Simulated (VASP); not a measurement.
# In7O (P-3m1) in VASP: notebook

Runs on In7O. Level: PBE. Tasks: single point.

All numbers are computed with VASP 6.6.1; they aren't measurements. Logs are shortened: lines on timing, memory, paths and dates and some standing lists are left out, and cuts for length are marked.

**1. The cell of the first run**

It takes space group P-3m1 (No. 164, trigonal). The conventional cell has a = 3.349 Å, b = 3.349 Å, c = 20.299 Å, α = 90.00°, β = 90.00°, γ = 120.00°. In (site symmetry 3m) has 3 O at 2.47 Å within 3.3 Å. In (site symmetry 3m) has 12 In at 3.35 to 3.47 Å within 4.4 Å. Within 4.4 Å of In (site symmetry -3m) lie 12 In at 3.35 to 3.39 Å. In (site symmetry 3m) has 12 In at 3.35 to 3.53 Å within 4.4 Å. Within 3.3 Å of O (site symmetry -3m) lie 6 In at 2.47 Å.

**2. Single point, PBE**

INCAR reads:

```
PREC = Accurate
ENCUT = 600
EDIFF = 1E-6
ISMEAR = 0
SIGMA = 0.1
LREAL = False
LASPH = True
NELM = 120
ALGO = Normal
ISIF = 2
LWAVE = False
LCHARG = False
GGA = PE
NBANDS = 58
GGA_COMPAT = False
```

KPOINTS reads:

```
Automatic mesh
0
Gamma
  12 12 2
```

POSCAR reads:

```
In7O
1.0
    3.3492070732      0.0000000000      0.0000000000
   -1.6746035366      2.9004984079      0.0000000000
    0.0000000000      0.0000000000     20.2990838866
In O
7 1
Direct
    0.3333333333      0.6666666667      0.0757314248
    0.6666666667      0.3333333333      0.9242685752
    0.6666666667      0.3333333333      0.6371511054
    0.0000000000      0.0000000000      0.5000000000
    0.3333333333      0.6666666667      0.3628488946
    0.6666666667      0.3333333333      0.2210373153
    0.3333333333      0.6666666667      0.7789626847
    0.0000000000      0.0000000000      0.0000000000
```

Potentials or basis: VASP PAW PBE potentials, release 64 (In_d, O).

Command:

```bash
$ cat potpaw_PBE.64/In_d/POTCAR potpaw_PBE.64/O/POTCAR > POTCAR
$ mpirun -np 1 vasp_std > vasp.out
```

OUTCAR:

```text
PREC = Accurate
   ENCUT = 600
   EDIFF = 1E-6
   ISMEAR = 0
   LREAL = False
   LASPH = True
   NELM = 120
   ISIF = 2
   GGA = PE

 ion  position               nearest neighbor table
   1  0.333  0.667  0.076-   8 2.47   8 2.47   8 2.47   6 3.53   6 3.53   6 3.53   2 3.63   2 3.63
                             2 3.63
   2  0.667  0.333  0.924-   8 2.47   8 2.47   8 2.47   7 3.53   7 3.53   7 3.53   1 3.63   1 3.63
                             1 3.63
   3  0.667  0.333  0.637-   4 3.39   4 3.39   4 3.39   7 3.47   7 3.47   7 3.47
   4  0.000  0.000  0.500-   3 3.39   5 3.39   5 3.39   3 3.39   3 3.39   5 3.39
   5  0.333  0.667  0.363-   4 3.39   4 3.39   4 3.39   6 3.47   6 3.47   6 3.47
   6  0.667  0.333  0.221-   5 3.47   5 3.47   5 3.47   1 3.53   1 3.53   1 3.53
   7  0.333  0.667  0.779-   3 3.47   3 3.47   3 3.47   2 3.53   2 3.53   2 3.53
   8  0.000  0.000  0.000-   1 2.47   2 2.47   1 2.47   2 2.47   2 2.47   1 2.47

  LATTYP: Found a hexagonal cell.
 ALAT       =     3.3492070732
 C/A-ratio  =     6.0608625991

  Lattice vectors:

 A1 = (   3.3492070732,   0.0000000000,   0.0000000000)
 A2 = (  -1.6746035366,   2.9004984079,   0.0000000000)
 A3 = (   0.0000000000,   0.0000000000,  20.2990838866)

Analysis of symmetry for initial positions (statically):
=====================================================================
 Subroutine PRICEL returns:
 Original cell was already a primitive cell.

 Routine SETGRP: Setting up the symmetry group for a
 hexagonal supercell.

 Subroutine GETGRP returns: Found 12 space group operations
 (whereof 12 operations were pure point group operations)
 out of a pool of 24 trial point group operations.

The static configuration has the point symmetry D_3d.

Analysis of symmetry for dynamics (positions and initial velocities):
=====================================================================
 Subroutine PRICEL returns:
 Original cell was already a primitive cell.

 Routine SETGRP: Setting up the symmetry group for a
 hexagonal supercell.

 Subroutine GETGRP returns: Found 12 space group operations
 (whereof 12 operations were pure point group operations)
 out of a pool of 24 trial point group operations.

The dynamic configuration has the point symmetry D_3d.

 Subroutine INISYM returns: Found 12 space group operations
 (whereof 12 operations are pure point group operations),
 and found     1 'primitive' translations

----------------------------------------------------------------------------------------

                                     Primitive cell

  volume of cell :     197.1928

  direct lattice vectors                    reciprocal lattice vectors
     3.349207073  0.000000000  0.000000000     0.298578135  0.172384166  0.000000000
    -1.674603537  2.900498408  0.000000000     0.000000000  0.344768333  0.000000000
     0.000000000  0.000000000 20.299083887     0.000000000  0.000000000  0.049263307

  length of vectors
     3.349207073  3.349207073 20.299083887     0.344768333  0.344768333  0.049263307

  position of ions in fractional coordinates (direct lattice)
     0.333333333  0.666666667  0.075731425
     0.666666667  0.333333333  0.924268575
     0.666666667  0.333333333  0.637151105
     0.000000000  0.000000000  0.500000000
     0.333333333  0.666666667  0.362848895
     0.666666667  0.333333333  0.221037315
     0.333333333  0.666666667  0.778962685
     0.000000000  0.000000000  0.000000000

  ion indices of the primitive-cell ions
   primitive index   ion index
                 1           1
                 2           2
                 3           3
                 4           4
                 5           5
                 6           6
                 7           7
                 8           8

----------------------------------------------------------------------------------------

 KPOINTS: Automatic mesh

Automatic generation of k-mesh.
 Grid dimensions read from file:
 generate k-points for:   12   12    2

 Generating k-lattice:

  Cartesian coordinates                     Fractional coordinates (reciprocal lattice)
     0.024881511  0.014365347  0.000000000     0.083333333 -0.000000000  0.000000000
     0.000000000  0.028730694  0.000000000     0.000000000  0.083333333  0.000000000
     0.000000000  0.000000000  0.024631653     0.000000000  0.000000000  0.500000000

  Length of vectors
     0.028730694  0.028730694  0.024631653

  Shift w.r.t. Gamma in fractional coordinates (k-lattice)
     0.000000000  0.000000000  0.000000000

 Subroutine IBZKPT returns following result:
 ===========================================

 Found     38 irreducible k-points:

 Following reciprocal coordinates:
            Coordinates               Weight
  0.000000  0.000000  0.000000      1.000000
  0.083333 -0.000000  0.000000      6.000000
  0.166667  0.000000  0.000000      6.000000
  0.250000 -0.000000  0.000000      6.000000
  0.333333 -0.000000  0.000000      6.000000
  0.416667 -0.000000  0.000000      6.000000
[... 16 lines left out ...]
  0.250000 -0.000000  0.500000      6.000000
  0.333333 -0.000000  0.500000      6.000000
 [... further k-points ...]
   k-points           NKPTS =     38   k-points in BZ     NKDIM =     38   number of bands    NBANDS=     58
   number of dos      NEDOS =    301   number of ions     NIONS =      8
   total plane-waves  NPLWV = 127008
   dimension x,y,z NGX =    28 NGY =   28 NGZ =  162
   dimension x,y,z NGXF=    56 NGYF=   56 NGZF=  324
   ions per type =               7   1
   NGX,Y,Z   is equivalent  to a cutoff of  13.90, 13.90, 13.27 a.u.
   NGXF,Y,Z  is equivalent  to a cutoff of  27.80, 27.80, 26.54 a.u.
 SYSTEM =  unknown system
   PREC   = accura    normal or accurate (medium, high low for compatibility)
   ISTART =      0    job   : 0-new  1-cont  2-samecut
   ICHARG =      2    charge: 1-file 2-atom 10-const
   ISPIN  =      1    spin polarized calculation?
   LNONCOLLINEAR =      F non collinear calculations
   LSORBIT =      F    spin-orbit coupling
   LASPH  =      T    aspherical Exc in radial PAW
   ENCUT  =  600.0 eV  44.10 Ry    6.64 a.u.   6.69  6.69 40.54*2*pi/ulx,y,z
   NELM   =    120;   NELMIN=  2; NELMDL= -5     # of ELM steps
   EDIFF  = 0.1E-05   stopping-criterion for ELM
   LREAL  =      F    real-space projection
   EDIFFG = 0.1E-04   stopping-criterion for IOM
   NSW    =      0    number of steps for IOM
   IBRION =     -1    ionic relax: 0-MD 1-quasi-New 2-CG
   NFREE  =      0    steps in history (QN), initial steepest desc. (CG)
   ISIF   =      2    stress and relaxation
   ISYM   =      2    0-nonsym 1-usesym 2-fastsym
   POTIM  = 0.5000    time-step for ionic-motion
   TEBEG  =    0.0;   TEEND  =   0.0 temperature during run
   PSTRESS=    0.0 pullay stress
   NELECT =      97.0000    total number of electrons
   NUPDOWN=      -1.0000    fix difference up-down
   EMIN   =  10.00;   EMAX   =-10.00  energy-range for DOS
   EFERMI =   0.00;   METHOD = LEGACY
   ISMEAR =     0;   SIGMA  =   0.10  broadening in eV -4-tet -1-fermi 0-gaus
   EFERMI_NEDOS =   21; number of points for ismear=-14 and -15
   IALGO  =     38    algorithm
   IMIX   =      4    mixing-type and parameters
     AMIX     =   0.40;   BMIX     =  1.00
     AMIX_MAG =   1.60;   BMIX_MAG =  1.00
  volume/ion in A,a.u.               =      24.65       166.34
  Fermi-wavevector in a.u.,A,eV,Ry     =   1.292315  2.442121 22.722792  1.670078
  Thomas-Fermi vector in A             =   2.424031
   LORBIT       =      0    0 simple, 1 ext, 2 COOP (PROOUT), +10 PAW based schemes
   GGA     = PE    functional components
   LHFCALC =     F    Hartree Fock is set to
   AEXX    =    0.0000 exact exchange contribution
   IVDW    =     0    specifies the selected vdW correction
   LEPSILON=     F    determine dielectric tensor
   LRPA    =     F    only Hartree local field effects (RPA)
 non-spin polarized calculation
 Gauss-broadening in eV      SIGMA  =   0.10
  energy-cutoff  :      600.00
  volume of cell :      197.19
 maximum number of plane-waves:      6646
 NGX is ok and might be reduce to    28
   NGX = 13   NGY = 13   NGZ = 81

 number of electron      96.9999995 magnetization

 Free energy of the ion-electron system (eV)
  ---------------------------------------------------
  ext. energy  EPLUGINS =         0.00000000
  ---------------------------------------------------
  free energy    TOTEN  =       -24.82526471 eV

  energy without entropy =      -24.81337975  energy(sigma->0) =      -24.81932223

 E-fermi :   6.9869     XC(G=0): -10.1204

 val. band max:        6.9767483613   @ k =   0.3333   0.2500   0.0000
 cond. band min:       6.9928108216   @ k =   0.2500   0.2500   0.0000
 fundamental gap:      0.0160624604
 Fermi energy:         6.9869274887

 k-point     1 :       0.0000    0.0000    0.0000
  band No.  band energies     occupation
      1     -11.7162      2.00000
      2      -7.6334      2.00000
      3      -7.6326      2.00000
      4      -7.6259      2.00000
      5      -7.6241      2.00000
      6      -7.6231      2.00000
[... 50 lines left out ...]
     57      16.0808      0.00000
     58      16.1846      0.00000

 k-point     2 :       0.0833   -0.0000    0.0000
  band No.  band energies     occupation
      1     -11.6973      2.00000
      2      -7.6327      2.00000
      3      -7.6234      2.00000
      4      -7.6192      2.00000
      5      -7.6178      2.00000
      6      -7.6169      2.00000
[... 50 lines left out ...]
     57      15.1050      0.00000
     58      15.1141      0.00000

 k-point     3 :       0.1667    0.0000    0.0000
  band No.  band energies     occupation
      1     -11.6462      2.00000
      2      -7.6473      2.00000
      3      -7.6408      2.00000
      4      -7.6350      2.00000
      5      -7.6167      2.00000
      6      -7.6100      2.00000
[... 1216 lines left out ...]
      3      -7.6711      2.00000
      4      -7.6674      2.00000
      5      -7.6446      2.00000
      6      -7.6263      2.00000
[... 50 lines left out ...]
     57      12.2803      0.00000
     58      12.7353      0.00000

 k-point    24 :       0.3333   -0.0000    0.5000
  band No.  band energies     occupation
      1     -11.5094      2.00000
      2      -7.7201      2.00000
      3      -7.7034      2.00000
      4      -7.6997      2.00000
      5      -7.6724      2.00000
      6      -7.6509      2.00000
[... 50 lines left out ...]
     57      11.9806      0.00000
     58      12.2607      0.00000

 [... further k-points ...]

------------------------ aborting loop because EDIFF is reached ----------------------------------------

  FORCE on cell =-STRESS in cart. coord.  units (eV):
  Direction    XX          YY          ZZ          XY          YZ          ZX
  --------------------------------------------------------------------------------------
  -------------------------------------------------------------------------------------
  Total        0.0392468      0.0392468      0.0131747      0.0000000      0.0000000      0.0000000
  in kB        0.3188772      0.3188772      0.1070435      0.0000000      0.0000000      0.0000000
  external PRESSURE =       0.2482660 kB  Pullay stress =       0.0000000 kB

 VOLUME and BASIS-vectors are now :
 -----------------------------------------------------------------------------
  energy-cutoff  :      600.00
  volume of cell :      197.19
      direct lattice vectors                 reciprocal lattice vectors
     3.349207073  0.000000000  0.000000000     0.298578135  0.172384166  0.000000000
    -1.674603537  2.900498408  0.000000000     0.000000000  0.344768333  0.000000000
     0.000000000  0.000000000 20.299083887     0.000000000  0.000000000  0.049263307

 POSITION                                       TOTAL-FORCE (eV/Angst)
 -----------------------------------------------------------------------------------
     -0.00000      1.93367      1.53728         0.000000     -0.000000      0.019184
      1.67460      0.96683     18.76181         0.000000      0.000000     -0.019184
      1.67460      0.96683     12.93358        -0.000000      0.000000      0.000699
      0.00000      0.00000     10.14954        -0.000000      0.000000      0.000000
     -0.00000      1.93367      7.36550         0.000000      0.000000     -0.000699
      1.67460      0.96683      4.48686        -0.000000     -0.000000     -0.000346
     -0.00000      1.93367     15.81223        -0.000000      0.000000      0.000346
      0.00000      0.00000      0.00000        -0.000000      0.000000      0.000000
 -----------------------------------------------------------------------------------
    total drift:                                0.000000     -0.000000      0.000000

  FREE ENERGIE OF THE ION-ELECTRON SYSTEM (eV)
  ---------------------------------------------------
  free  energy   TOTEN  =       -24.8252647142 eV

  energy  without entropy=      -24.8133797498  energy(sigma->0) =      -24.81932223
```

Run time: 7 min. Hardware: 1 thread of AMD EPYC 9R45 (Zen 5), shared host; peak memory 0.55 GiB.

What came out:

```
Free energy   : -24.8253 eV
Pressure      : 0.0 GPa
Largest force : 0.019 eV/Å
```

Forces on the atoms (eV/Å):
```
In   0.000  0.000  0.019
In   0.000  0.000 -0.019
In   0.000  0.000  0.001
In   0.000  0.000  0.000
In   0.000  0.000 -0.001
In   0.000  0.000  0.000
In   0.000  0.000  0.000
O    0.000  0.000  0.000
```

Caveat: spin-orbit coupling is left out, which moves the levels of the heavy elements; an odd number of electrons without spin polarisation forces a metal; a magnetic or distorted state may lie lower.

(Continued in part 2 of 2.)
